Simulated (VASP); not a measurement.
Runs of VASP 6.6.1 on Al2Cu. The structure is that of space group I4/mmm (No. 139), or close to it. The cells are those of the table. 

| cell | gap on the mesh (eV) | pressure (GPa) |
| --- | --- | --- |
| a = 4.060, b = 4.060, c = 4.110 Å, angles 123.5, 123.5, 83.3°, 3 atoms | none | 1.5 |
| a = 4.007, b = 4.007, c = 4.060 Å, angles 121.2, 121.2, 87.2°, 3 atoms | none | (a) |
| a = 3.889, b = 3.889, c = 4.001 Å, angles 116.5, 116.5, 94.6°, 3 atoms | none | 1.9 |
| a = 3.906, b = 3.906, c = 4.069 Å, angles 118.8, 118.8, 89.7°, 3 atoms | none | 0.8 |
| a = 4.010, b = 4.010, c = 4.162 Å, angles 123.5, 123.5, 81.7°, 3 atoms | none | (b) |

Alike in all rows: task single point; level LDA; potentials or basis VASP PAW LDA potentials, release 64 (Al, Cu); no spin polarisation; k mesh 14 × 14 × 14; cutoff (eV) 520; smearing gaussian 0.15 eV.

Problem. Estimate the missing entries.

Solution. (a) 0.5; (b) 2.2.

Caveats: the stress differs along the axes, from -5 to 5 GPa (at least some runs); the stress differs along the axes, from -3 to 11 GPa (at least some runs); the stress differs along the axes, from -5 to 6 GPa (at least some runs).

A gap of «none» marks levels without a gap at the run's occupations.

Run times: 5 timed runs behind this (LDA single point; inputs of 3 atoms) took 5.8 to 6.8 min of wall time each (median 6.2 min), on one MPI rank of Intel Xeon Platinum 8488C (Sapphire Rapids). Launch command: `mpirun -np 1 vasp_std > vasp.out`. The hosts were shared with other jobs, which can slow a run.
